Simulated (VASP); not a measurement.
MnO:

```
CELL_PARAMETERS angstrom
0.00000 2.22295 2.22295
2.22295 0.00000 2.22295
2.22295 2.22295 0.00000
ATOMIC_POSITIONS crystal
Mn 0.00000 0.00000 0.00000
O 0.50000 0.50000 0.50000
```

Base run:

| Item | Value |
| --- | --- |
| Program | VASP 6.6.1 |
| Functional | PBE |
| Potentials or basis | VASP PAW PBE potentials, release 64 (Mn_pv, O) |
| Cutoff | 600 eV |
| k mesh | 8 × 8 × 8 |
| Occupations | fermi-dirac, width 0.1 eV |
| Spin | no spin polarisation |

Its results: pressure -32.6 GPa.

Q: After a change of settings the same cell gave: pressure -31.3 GPa. Which change was it?
A. k mesh from 8 × 8 × 8 to 4 × 4 × 4; occupations from fermi-dirac, width 0.1 eV to gaussian, width 0.05 eV
B. occupations from fermi-dirac, width 0.1 eV to fermi-dirac, width 0.15 eV
C. occupations from fermi-dirac, width 0.1 eV to gaussian, width 0.05 eV

A: B.

Caveats: an odd number of electrons without spin polarisation forces a metal; a magnetic or distorted state may lie lower; the run has no spin polarisation.

Timing: 4 timed runs behind this (PBE single point; inputs of 2 atoms) needed 9.6 to 29 s of wall time each, on one MPI rank of Intel Xeon Platinum 8375C (Ice Lake). Launch command: `mpirun -np 1 vasp_std > vasp.out`. The hosts were shared with other jobs, which can slow a run.
